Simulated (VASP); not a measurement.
**InSb: single point with PBE+D3(BJ)**

System: InSb, a slab with vacuum.

```
In Sb
1.0
     4.64532    0.00000    0.00000
    -2.32266    4.02297    0.00000
     0.00000    0.00000   19.04912
In Sb
2 2
Cartesian
  0.0000 2.6820 5.4233
  3.4840 2.0115 9.0374
  2.3227 1.3410 4.5000
  1.1613 3.3525 8.1341
```

This cell differs from its parent crystal: layers slid over each other, then relaxed in part.

```json
{
  "Program": "VASP 6.6.1",
  "Task": "single point",
  "Functional": "PBE",
  "Dispersion": "D3(BJ)",
  "Potentials or basis": "VASP PAW PBE potentials, release 64 (In_d, Sb)",
  "Cutoff": "400 eV",
  "k mesh": "6 × 6 × 1",
  "Occupations": "gaussian, width 0.05 eV",
  "Spin": "no spin polarisation"
}
```

The largest force is 0.009 eV/Å. The band gap on the k mesh is 0.04 eV (least direct gap 0.11 eV) and the dispersion energy per atom is -0.226 eV.

Forces in eV/Å, atoms in the order of the input:
```
In  -0.005 -0.003  0.006
In   0.005  0.003  0.004
Sb  -0.003 -0.002 -0.002
Sb   0.003  0.002 -0.008
```

Levels at points of the mesh, in eV from the valence-band top:
```
           k point  band 15  band 16  band 17  band 18  band 19  band 20  band 21  band 22
(0.00, 0.00, 0.00)    -0.79    -0.77    -0.11     0.00     0.50     0.77     1.83     3.11
(0.50, 0.00, 0.00)    -2.21    -1.96    -1.05    -0.54     0.05     1.68     2.03     2.71
(0.00, 0.50, 0.00)    -2.10    -1.79    -1.20    -0.77     0.54     1.27     1.75     3.27
```

Run time: 3.7 min on 1 thread of Intel(R) Xeon(R) Processor (Emerald Rapids), on a shared host, peak memory 0.37 GiB.

Caveat: the cell differs from its parent crystal (layers slid over each other, then relaxed in part); semilocal functionals underestimate gaps, and a narrow one can read as zero; spin-orbit coupling is left out, which moves the levels of the heavy elements.
